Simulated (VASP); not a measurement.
Ta3H: single point with PBE

Crystal: Ta3H.

```
CELL_PARAMETERS angstrom
0.00000 3.02810 3.02810
3.02810 0.00000 3.02810
3.02810 3.02810 0.00000
ATOMIC_POSITIONS crystal
Ta 0.25000 0.25000 0.25000
Ta 0.75000 0.75000 0.75000
Ta 0.00000 0.00000 0.00000
H 0.50000 0.50000 0.50000
```

The cell was generated, and may not be a known phase.

```yaml
Program: VASP 6.6.1
Task: single point
Functional: PBE
Potentials_or_basis: VASP PAW PBE potentials, release 64 (Ta_pv, H)
Cutoff: 500 eV
k_mesh: 6 × 6 × 6
Occupations: gaussian, width 0.1 eV
Spin: no spin polarisation
Dipole_correction: no
Further_INCAR_settings: ALGO = Normal; EDIFF = 1e-06; NBANDS = 25
```

```json
{
 "Pressure": "30.4 GPa",
 "Band gap on the k mesh": "zero (bands 17 and 18 overlap by 2.04 eV)"
}
```

Levels at points of the mesh, in eV from the Fermi level:
| k point | band 14 | band 15 | band 16 | band 17 | band 18 | band 19 | band 20 | band 21 |
| --- | --- | --- | --- | --- | --- | --- | --- | --- |
| (0.00, 0.00, 0.00) | -2.00 | -2.00 | -0.50 | -0.50 | -0.50 | 0.25 | 4.49 | 4.49 |
| (0.50, 0.00, 0.00) | -2.13 | -1.80 | -1.80 | -0.28 | -0.28 | 0.75 | 1.12 | 1.12 |
| (0.50, 0.50, 0.00) | -1.90 | -1.58 | -1.58 | 0.95 | 0.99 | 0.99 | 2.28 | 2.72 |

It took 18 s on 1 thread of Intel Xeon 8481C (shared host), peak memory 0.18 GiB.

Caveat: the cell stands under pressure; spin-orbit coupling is left out, which moves the levels of the heavy elements.
